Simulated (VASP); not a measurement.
# GaP2 (Cmcm) in VASP: single point with PBE

Aim: the single point of GaP2 with PBE.

All numbers are computed with VASP 6.6.1; they aren't measurements. Logs are shortened: lines on timing, memory, paths and dates and some standing lists are left out, and cuts for length are marked.

### Step 1. The cell of the first run

The structure is orthorhombic, space group Cmcm (No. 63). Conventional cell: a = 3.466 Å, b = 18.129 Å, c = 3.407 Å, α = 90.00°, β = 90.00°, γ = 90.00°. Within 3.6 Å of Ga (site symmetry m2m) lie 10 P at 2.72 to 3.52 Å and 4 Ga at 3.41 to 3.47 Å. P (site symmetry m2m) has 2 P at 2.25 Å and 4 Ga at 2.91 Å within 3.0 Å. Within 3.2 Å of P (site symmetry m2m) lie 4 P at 2.43 Å and 4 Ga at 2.72 to 2.86 Å.

The cell was generated, and may not be a known phase.

### Step 2. Single point, PBE

Contents of INCAR:

```
PREC = Accurate ; ENCUT = 500
EDIFF = 1E-6 ; ISMEAR = 0
SIGMA = 0.2 ; LREAL = F
LASPH = T ; NELM = 120
ALGO = Normal ; ISIF = 2
LWAVE = F ; LCHARG = F
GGA = PE ; NBANDS = 32
GGA_COMPAT = F
```

Contents of KPOINTS:

```
Automatic mesh
0
Gamma
  4 4 4
```

Contents of POSCAR:

```
GaP2
1.0
    1.7332369066     -9.0646399644      0.0000000000
    1.7332369066      9.0646399644      0.0000000000
    0.0000000000      0.0000000000      3.4069094454
Ga P
2 4
Direct
    0.1286422804      0.8713577196      0.2500000000
    0.8713577196      0.1286422804      0.7500000000
    0.4593444427      0.5406555573      0.2500000000
    0.5406555573      0.4593444427      0.7500000000
    0.2458298925      0.7541701075      0.7500000000
    0.7541701075      0.2458298925      0.2500000000
```

Potentials or basis: VASP PAW PBE potentials, release 64 (Ga_d, P).

The run is started by

```console
> cat potpaw_PBE.64/Ga_d/POTCAR potpaw_PBE.64/P/POTCAR > POTCAR
> mpirun -np 1 vasp_std > vasp.out
```

OUTCAR:

```text
PREC = Accurate
   ENCUT = 500
   EDIFF = 1E-6
   ISMEAR = 0
   LREAL = F
   LASPH = T
   NELM = 120
   ISIF = 2
   GGA = PE

 ion  position               nearest neighbor table
   1  0.129  0.871  0.250-   5 2.72   5 2.72   6 2.86   6 2.86   4 2.91   4 2.91   4 2.91   4 2.91

   2  0.871  0.129  0.750-   6 2.72   6 2.72   5 2.86   5 2.86   3 2.91   3 2.91   3 2.91   3 2.91

   3  0.459  0.541  0.250-   4 2.25   4 2.25   2 2.91   2 2.91   2 2.91   2 2.91
   4  0.541  0.459  0.750-   3 2.25   3 2.25   1 2.91   1 2.91   1 2.91   1 2.91
   5  0.246  0.754  0.750-   6 2.43   6 2.43   6 2.43   6 2.43   1 2.72   1 2.72   2 2.86   2 2.86

   6  0.754  0.246  0.250-   5 2.43   5 2.43   5 2.43   5 2.43   2 2.72   2 2.72   1 2.86   1 2.86

  LATTYP: Found a base centered orthorhombic cell.
 ALAT       =     3.4664738132
 B/A-ratio  =     5.2298909225
 C/A-ratio  =     0.9828170149

  Lattice vectors:

 A1 = (   1.7332369066,  -9.0646399644,   0.0000000000)
 A2 = (   1.7332369066,   9.0646399644,   0.0000000000)
 A3 = (   0.0000000000,   0.0000000000,   3.4069094454)

Analysis of symmetry for initial positions (statically):
=====================================================================
 Subroutine PRICEL returns:
 Original cell was already a primitive cell.

 Routine SETGRP: Setting up the symmetry group for a
 base centered orthorhombic supercell.

 Subroutine GETGRP returns: Found  8 space group operations
 (whereof  4 operations were pure point group operations)
 out of a pool of  8 trial point group operations.

The static configuration has the point symmetry C_2h.
 The point group associated with its full space group is D_2h.

Analysis of symmetry for dynamics (positions and initial velocities):
=====================================================================
 Subroutine PRICEL returns:
 Original cell was already a primitive cell.

 Routine SETGRP: Setting up the symmetry group for a
 base centered orthorhombic supercell.

 Subroutine GETGRP returns: Found  8 space group operations
 (whereof  4 operations were pure point group operations)
 out of a pool of  8 trial point group operations.

The dynamic configuration has the point symmetry C_2h.
 The point group associated with its full space group is D_2h.

 Subroutine INISYM returns: Found  8 space group operations
 (whereof  4 operations are pure point group operations),
 and found     1 'primitive' translations

----------------------------------------------------------------------------------------

                                     Primitive cell

  volume of cell :     107.0531

  direct lattice vectors                    reciprocal lattice vectors
     1.733236907 -9.064639964  0.000000000     0.288477587 -0.055159389  0.000000000
     1.733236907  9.064639964  0.000000000     0.288477587  0.055159389  0.000000000
     0.000000000  0.000000000  3.406909445     0.000000000  0.000000000  0.293521156

  length of vectors
     9.228857343  9.228857343  3.406909445     0.293703722  0.293703722  0.293521156

  position of ions in fractional coordinates (direct lattice)
     0.128642280  0.871357720  0.250000000
     0.871357720  0.128642280  0.750000000
     0.459344443  0.540655557  0.250000000
     0.540655557  0.459344443  0.750000000
     0.245829892  0.754170108  0.750000000
     0.754170108  0.245829892  0.250000000

  ion indices of the primitive-cell ions
   primitive index   ion index
                 1           1
                 2           2
                 3           3
                 4           4
                 5           5
                 6           6

----------------------------------------------------------------------------------------

 KPOINTS: Automatic mesh

Automatic generation of k-mesh.
 Grid dimensions read from file:
 generate k-points for:    4    4    4

 Generating k-lattice:

  Cartesian coordinates                     Fractional coordinates (reciprocal lattice)
     0.072119397 -0.013789847  0.000000000     0.250000000  0.000000000  0.000000000
     0.072119397  0.013789847  0.000000000     0.000000000  0.250000000  0.000000000
     0.000000000  0.000000000  0.073380289     0.000000000  0.000000000  0.250000000

  Length of vectors
     0.073425930  0.073425930  0.073380289

  Shift w.r.t. Gamma in fractional coordinates (k-lattice)
     0.000000000  0.000000000  0.000000000

 Subroutine IBZKPT returns following result:
 ===========================================

 Found     21 irreducible k-points:

 Following reciprocal coordinates:
            Coordinates               Weight
  0.000000  0.000000  0.000000      1.000000
  0.250000 -0.000000  0.000000      4.000000
  0.500000 -0.000000  0.000000      2.000000
  0.250000  0.250000  0.000000      2.000000
  0.500000  0.250000  0.000000      4.000000
 -0.250000  0.250000  0.000000      2.000000
[... 13 lines left out ...]
 -0.250000  0.250000  0.500000      2.000000
  0.500000  0.500000  0.500000      1.000000
   k-points           NKPTS =     21   k-points in BZ     NKDIM =     21   number of bands    NBANDS=     32
   number of dos      NEDOS =    301   number of ions     NIONS =      6
   total plane-waves  NPLWV = 137200
   dimension x,y,z NGX =    70 NGY =   70 NGZ =   28
   dimension x,y,z NGXF=   140 NGYF=  140 NGZF=   56
   ions per type =               2   4
   NGX,Y,Z   is equivalent  to a cutoff of  12.61, 12.61, 13.66 a.u.
   NGXF,Y,Z  is equivalent  to a cutoff of  25.22, 25.22, 27.33 a.u.
 SYSTEM =  unknown system
   PREC   = accura    normal or accurate (medium, high low for compatibility)
   ISTART =      0    job   : 0-new  1-cont  2-samecut
   ICHARG =      2    charge: 1-file 2-atom 10-const
   ISPIN  =      1    spin polarized calculation?
   LNONCOLLINEAR =      F non collinear calculations
   LSORBIT =      F    spin-orbit coupling
   LASPH  =      T    aspherical Exc in radial PAW
   ENCUT  =  500.0 eV  36.75 Ry    6.06 a.u.  16.83 16.83  6.21*2*pi/ulx,y,z
   NELM   =    120;   NELMIN=  2; NELMDL= -5     # of ELM steps
   EDIFF  = 0.1E-05   stopping-criterion for ELM
   LREAL  =      F    real-space projection
   EDIFFG = 0.1E-04   stopping-criterion for IOM
   NSW    =      0    number of steps for IOM
   IBRION =     -1    ionic relax: 0-MD 1-quasi-New 2-CG
   NFREE  =      0    steps in history (QN), initial steepest desc. (CG)
   ISIF   =      2    stress and relaxation
   ISYM   =      2    0-nonsym 1-usesym 2-fastsym
   POTIM  = 0.5000    time-step for ionic-motion
   TEBEG  =    0.0;   TEEND  =   0.0 temperature during run
   PSTRESS=    0.0 pullay stress
   NELECT =      46.0000    total number of electrons
   NUPDOWN=      -1.0000    fix difference up-down
   EMIN   =  10.00;   EMAX   =-10.00  energy-range for DOS
   EFERMI =   0.00;   METHOD = LEGACY
   ISMEAR =     0;   SIGMA  =   0.20  broadening in eV -4-tet -1-fermi 0-gaus
   EFERMI_NEDOS =   21; number of points for ismear=-14 and -15
   IALGO  =     38    algorithm
   IMIX   =      4    mixing-type and parameters
     AMIX     =   0.40;   BMIX     =  1.00
     AMIX_MAG =   1.60;   BMIX_MAG =  1.00
  volume/ion in A,a.u.               =      17.84       120.40
  Fermi-wavevector in a.u.,A,eV,Ry     =   1.235363  2.334497 20.764130  1.526121
  Thomas-Fermi vector in A             =   2.370015
   LORBIT       =      0    0 simple, 1 ext, 2 COOP (PROOUT), +10 PAW based schemes
   GGA     = PE    functional components
   LHFCALC =     F    Hartree Fock is set to
   AEXX    =    0.0000 exact exchange contribution
   IVDW    =     0    specifies the selected vdW correction
   LEPSILON=     F    determine dielectric tensor
   LRPA    =     F    only Hartree local field effects (RPA)
 non-spin polarized calculation
 Gauss-broadening in eV      SIGMA  =   0.20
  energy-cutoff  :      500.00
  volume of cell :      107.05
 maximum number of plane-waves:      2740
 NGX is ok and might be reduce to    70
   NGX = 33   NGY = 33   NGZ = 13

 number of electron      45.9999997 magnetization

 Free energy of the ion-electron system (eV)
  ---------------------------------------------------
  ext. energy  EPLUGINS =         0.00000000
  ---------------------------------------------------
  free energy    TOTEN  =       -26.35915167 eV

  energy without entropy =      -26.33912718  energy(sigma->0) =      -26.34913942

 E-fermi :   6.6368     XC(G=0): -10.6107

 val. band max:        6.4953123834   @ k =   0.0000   0.0000   0.2500
 cond. band min:       6.7309505131   @ k =   0.0000   0.0000   0.0000
 fundamental gap:      0.2356381297
 Fermi energy:         6.6368017842

 k-point     1 :       0.0000    0.0000    0.0000
  band No.  band energies     occupation
      1      -8.4007      2.00000
      2      -8.1174      2.00000
      3      -8.1140      2.00000
      4      -8.0864      2.00000
      5      -8.0656      2.00000
      6      -8.0627      2.00000
[... 24 lines left out ...]
     31      12.1853      0.00000
     32      12.3377      0.00000

 k-point     2 :       0.2500   -0.0000    0.0000
  band No.  band energies     occupation
      1      -8.1951      2.00000
      2      -8.1158      2.00000
      3      -8.0958      2.00000
      4      -8.0916      2.00000
      5      -8.0882      2.00000
      6      -8.0755      2.00000
[... 24 lines left out ...]
     31      11.8507      0.00000
     32      12.1005      0.00000
[... 628 lines left out ...]
     31      12.0898      0.00000
     32      12.0898      0.00000

 k-point    21 :       0.5000    0.5000    0.5000
  band No.  band energies     occupation
      1      -8.1468      2.00000
      2      -8.1468      2.00000
      3      -8.0956      2.00000
      4      -8.0956      2.00000
      5      -8.0584      2.00000
      6      -8.0584      2.00000
[... 24 lines left out ...]
     31      12.0757      0.00000
     32      12.0757      0.00000

------------------------ aborting loop because EDIFF is reached ----------------------------------------

  FORCE on cell =-STRESS in cart. coord.  units (eV):
  Direction    XX          YY          ZZ          XY          YZ          ZX
  --------------------------------------------------------------------------------------
  -------------------------------------------------------------------------------------
  Total       -0.1095972      0.3716314     -0.3959085      0.0000000     -0.0000000      0.0000000
  in kB       -1.6402542      5.5619093     -5.9252454      0.0000000     -0.0000000      0.0000000
  external PRESSURE =      -0.6678634 kB  Pullay stress =       0.0000000 kB

 VOLUME and BASIS-vectors are now :
 -----------------------------------------------------------------------------
  energy-cutoff  :      500.00
  volume of cell :      107.05
      direct lattice vectors                 reciprocal lattice vectors
     1.733236907 -9.064639964  0.000000000     0.288477587 -0.055159389  0.000000000
     1.733236907  9.064639964  0.000000000     0.288477587  0.055159389  0.000000000
     0.000000000  0.000000000  3.406909445     0.000000000  0.000000000  0.293521156

 POSITION                                       TOTAL-FORCE (eV/Angst)
 -----------------------------------------------------------------------------------
      1.73324      6.73245      0.85173         0.000000      0.012953      0.000000
      1.73324     -6.73245      2.55518         0.000000     -0.012953      0.000000
      1.73324      0.73706      0.85173         0.000000     -0.046484     -0.000000
      1.73324     -0.73706      2.55518         0.000000      0.046484     -0.000000
      1.73324      4.60792      2.55518         0.000000      0.043606     -0.000000
      1.73324     -4.60792      0.85173         0.000000     -0.043606     -0.000000
 -----------------------------------------------------------------------------------
    total drift:                               -0.000000     -0.000000     -0.000000

  FREE ENERGIE OF THE ION-ELECTRON SYSTEM (eV)
  ---------------------------------------------------
  free  energy   TOTEN  =       -26.3591516681 eV

  energy  without entropy=      -26.3391271774  energy(sigma->0) =      -26.34913942
```

Wall time 2.7 min (1 thread of Intel Xeon 8481C, shared host); peak memory 0.37 GiB.

What came out:

```yaml
Free_energy: -26.3592 eV
Pressure: -0.1 GPa
Largest_force: 0.046 eV/Å
Band_gap_on_the_k_mesh: zero (bands 23 and 24 overlap by 3.60 eV)
```

Forces on the atoms (eV/Å):
```
Ga   0.000  0.013  0.000
Ga   0.000 -0.013  0.000
P    0.000 -0.046  0.000
P    0.000  0.046  0.000
P    0.000  0.044  0.000
P    0.000 -0.044  0.000
```

Stress tensor (GPa, compression positive):
```
-0.16  0.00  0.00
 0.00  0.56  0.00
 0.00  0.00 -0.59
```

Levels at points of the mesh, in eV from the Fermi level:
```
           k point  band 19  band 20  band 21  band 22  band 23  band 24  band 25  band 26  band 27  band 28
(0.00, 0.00, 0.00)    -3.23    -1.97    -0.81     0.09     1.54     1.67     1.73     1.94     2.56     2.77
(0.50, 0.00, 0.00)    -2.80    -1.95    -0.98    -0.97    -0.51     1.00     1.13     1.39     2.04     3.35
(0.50, 0.50, 0.00)    -3.30    -3.05    -1.92     0.74     1.12     1.30     2.05     2.15     2.32     3.85
(0.00, 0.00, 0.50)    -2.54    -2.54    -1.13    -1.13     0.40     0.40     1.01     1.01     3.96     3.96
(0.50, 0.00, 0.50)    -4.03    -4.03    -3.04    -3.04    -1.95    -1.95     0.42     0.42     1.91     1.91
(0.50, 0.50, 0.50)    -1.13    -1.13    -0.69    -0.69     0.42     0.42     0.97     0.97     1.51     1.51
```

Caveat: the k points lie up to 0.46 Å⁻¹ apart, too coarse for converged energies and pressures of a metal.

The gap in the log of VASP goes by the Fermi energy; the results here count the filled bands.